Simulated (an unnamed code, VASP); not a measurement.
# Te in VASP and in the unnamed code

```
Te
1.0
     4.50258    0.00000    0.00000
    -2.25129    3.89935    0.00000
     0.00000    0.00000    5.92500
Te
3
Direct
  0.74500 0.00000 0.33333
  0.00000 0.74500 0.66667
  0.25500 0.25500 0.00000
```

Change from the starting cell: equal xx and yy strain of +1 %, crystal datasets.

Alike in both runs: task electric field gradients; functional PBE; k mesh 9 × 9 × 6; occupations fermi-dirac, width 0.08 eV; no spin polarisation.

```csv
,VASP,unnamed code
version,VASP 6.6.1,unnamed code
potentials or method,"VASP PAW PBE potentials, release 64 (Te), cutoff 520 eV","all-electron PAW with datasets made for the crystal, scalar-relativistic"
```

```csv
,VASP,unnamed code,unnamed code less VASP
pressure (GPa),2.3,2.3,-0.03
"traceless stress, the component that is largest in VASP (GPa)",0.58,0.55,-0.035
rms of the force components (eV/Å),0.295,0.283,-0.0118
size of Vzz on the site where it differs most (V/Å²),572.5,597.8,+25.36
```

Atom by atom the forces differ by 0.012 eV/Å (rms over components). The unnamed code ran all-electron here, and VASP with PAW potentials.

Neither program's run includes spin-orbit coupling.

Time and hardware:

|  | VASP | unnamed code |
| --- | --- | --- |
| wall time | not given | 12 s |
| run on | 1 core | 1 thread |
| processor | Intel Xeon Platinum 8488C (Sapphire Rapids) | Intel Xeon Platinum 8375C (Ice Lake) |
| launch command | `mpirun -np 1 vasp_std > vasp.out` | `dft run input.yaml --threads 1 --pin off --max-ram 4096MiB --backend cpu --events-out ev --progress --plain --runs-dir out` |

Each run was timed once on a host shared with other jobs, which can slow it. A run may also have computed things that aren't shown. The unnamed code was a development build. These times show the scale of the cost.
